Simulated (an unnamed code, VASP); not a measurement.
LiSi16 in VASP and in the unnamed code

The input INCAR:

```
SYSTEM = LiSi16
PREC = Accurate
ENCUT = 520
EDIFF = 1E-7
ISMEAR = 0
SIGMA = 0.05
LREAL = Auto
LASPH = .TRUE.
NELM = 150
ALGO = Normal
ISIF = 2
LWAVE = .FALSE.
LCHARG = .FALSE.
ISPIN = 2
MAGMOM = 0 0 0 0 0 0 0 0 0 0 0 0 0 0 0 0 1
LORBIT = 11
GGA = PE
IBRION = 2
NSW = 80
EDIFFG = -0.03
KPAR = 2
```

File KPOINTS:

```
regular mesh
0
G
  2 2 2
  0 0 0
```

The input POSCAR:

```
LiSi16
1.0
    0.0000000000      5.4300000000      5.4300000000
    5.4300000000      0.0000000000      5.4300000000
    5.4300000000      5.4300000000      0.0000000000
Si Li
16 1
Direct
    0.0000000000      0.0000000000      0.0000000000
    0.1250000000      0.1250000000      0.1250000000
    0.0000000000      0.0000000000      0.5000000000
    0.1250000000      0.1250000000      0.6250000000
    0.0000000000      0.5000000000      0.0000000000
    0.1250000000      0.6250000000      0.1250000000
    0.0000000000      0.5000000000      0.5000000000
    0.1250000000      0.6250000000      0.6250000000
    0.5000000000      0.0000000000      0.0000000000
    0.6250000000      0.1250000000      0.1250000000
    0.5000000000      0.0000000000      0.5000000000
    0.6250000000      0.1250000000      0.6250000000
    0.5000000000      0.5000000000      0.0000000000
    0.6250000000      0.6250000000      0.1250000000
    0.5000000000      0.5000000000      0.5000000000
    0.6250000000      0.6250000000      0.6250000000
    0.3750389400     -0.1325798600      0.3775813300
```

Input for the unnamed code:

```yaml
crystal:
  lattice:
    - [0.0, 5.43, 5.43]
    - [5.43, 0.0, 5.43]
    - [5.43, 5.43, 0.0]
  atoms:
    - { symbol: Si, position: [0.0, 0.0, 0.0] }
    - { symbol: Si, position: [0.125, 0.125, 0.125] }
    - { symbol: Si, position: [0.0, 0.0, 0.5] }
    - { symbol: Si, position: [0.125, 0.125, 0.625] }
    - { symbol: Si, position: [0.0, 0.5, 0.0] }
    - { symbol: Si, position: [0.125, 0.625, 0.125] }
    - { symbol: Si, position: [0.0, 0.5, 0.5] }
    - { symbol: Si, position: [0.125, 0.625, 0.625] }
    - { symbol: Si, position: [0.5, 0.0, 0.0] }
    - { symbol: Si, position: [0.625, 0.125, 0.125] }
    - { symbol: Si, position: [0.5, 0.0, 0.5] }
    - { symbol: Si, position: [0.625, 0.125, 0.625] }
    - { symbol: Si, position: [0.5, 0.5, 0.0] }
    - { symbol: Si, position: [0.625, 0.625, 0.125] }
    - { symbol: Si, position: [0.5, 0.5, 0.5] }
    - { symbol: Si, position: [0.625, 0.625, 0.625] }
    - { symbol: Li, position: [0.37503894, -0.13257986, 0.37758133], spin: 1.0 }
magnetization:
  spin_polarized: true
basis:
  ecutwfc: 420.0
kpoints:
  mp_grid: { grid: [2, 2, 2] }
hamiltonian:
  xc: pbe
scf:
  occupations: { method: gaussian, width: 0.05 }
  lower_state_search: "off"
relax:
  f_tol: 0.03
  max_steps: 60
  adjacent_minimum: "off"
output:
  write_density: true
  write_potential: true
  elf: true
  volumetric_format: npy
```

Alike in both runs: task relaxation of the atoms; functional PBE; k mesh 2 × 2 × 2; occupations gaussian, width 0.05 eV; collinear spin.

|  | VASP | unnamed code |
| --- | --- | --- |
| version | VASP 6.6.1 | unnamed code |
| potentials or method | VASP PAW PBE potentials, release 64 (Si, Li_sv) | scalar-relativistic, plane waves, PAW |
| plane-wave cutoff (eV) | 520 | 420 |
| valence electrons in the cell | 67 | 67 |

```csv
,VASP,unnamed code,unnamed code less VASP
net moment per atom (μB),0.00,0.00,0.000
```

The unnamed code's warnings: seeded moment not kept.

The k mesh is coarse, so the values compare programs but aren't converged. Noted on VASP's run: the cutoff is under 1.25 times that of the potentials, so the pressure is a little rough.

Cost of the runs:

|  | VASP | unnamed code |
| --- | --- | --- |
| wall time | not given | 104 s |
| run on | 4 cores (one MPI rank each) | 2 threads |
| processor | Intel Xeon 6975P-C (Granite Rapids) | Arm Neoverse N1 |
| launch command | `mpirun -np 4 vasp_std > vasp.out` | `dft run input.yaml --threads 2 --pin off --max-ram 5120MiB --backend cpu --events-out ev --progress --plain --runs-dir out` |

Each run was timed once on a shared host, so it is rough. The unnamed code's time covers its whole relaxation, of 4 steps. The unnamed code was a development build.
